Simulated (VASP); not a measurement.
A run of VASP 6.6.1:

Contents of INCAR:

```
PREC = Accurate ; ENCUT = 520
EDIFF = 1E-6 ; ISMEAR = 0
SIGMA = 0.02 ; LREAL = F
LASPH = T ; NELM = 60
ALGO = Normal ; ISIF = 2
LWAVE = F ; LCHARG = F
NBANDS = 21
```

Contents of KPOINTS:

```
regular mesh
0
Gamma
  8 8 6
```

The input POSCAR:

```
AlGaN2
1.0
    3.2398979256      0.0000000000      0.0000000000
    0.0000000000      3.1303916011      0.0000000000
    0.0000000000      0.0000000000      4.2688302265
Al Ga N
1 1 2
Direct
    0.5000000000      0.5000000000      0.4975880232
    0.0000000000      0.0000000000     -0.0027971979
    0.5000000000      0.0000000000      0.7418833723
    0.0000000000      0.5000000000      0.2633258024
```

Potentials or basis: VASP PAW LDA potentials, release 64 (Al, Ga_d, N).

Run with:

```console
$ cat potpaw_LDA.64/Al/POTCAR potpaw_LDA.64/Ga_d/POTCAR potpaw_LDA.64/N/POTCAR > POTCAR
$ mpirun -np 1 vasp_std > vasp.out
```

Hardware: 1 thread of Intel(R) Xeon(R) Platinum 8559C (Emerald Rapids), with other jobs on the host.

Question: How long does it take, and how much memory?

Answer: It took 24 s on 1 thread of Intel(R) Xeon(R) Platinum 8559C (Emerald Rapids), with other jobs on the host, peak memory 0.2 GiB. Counts: scf iterations 13, k points 100.
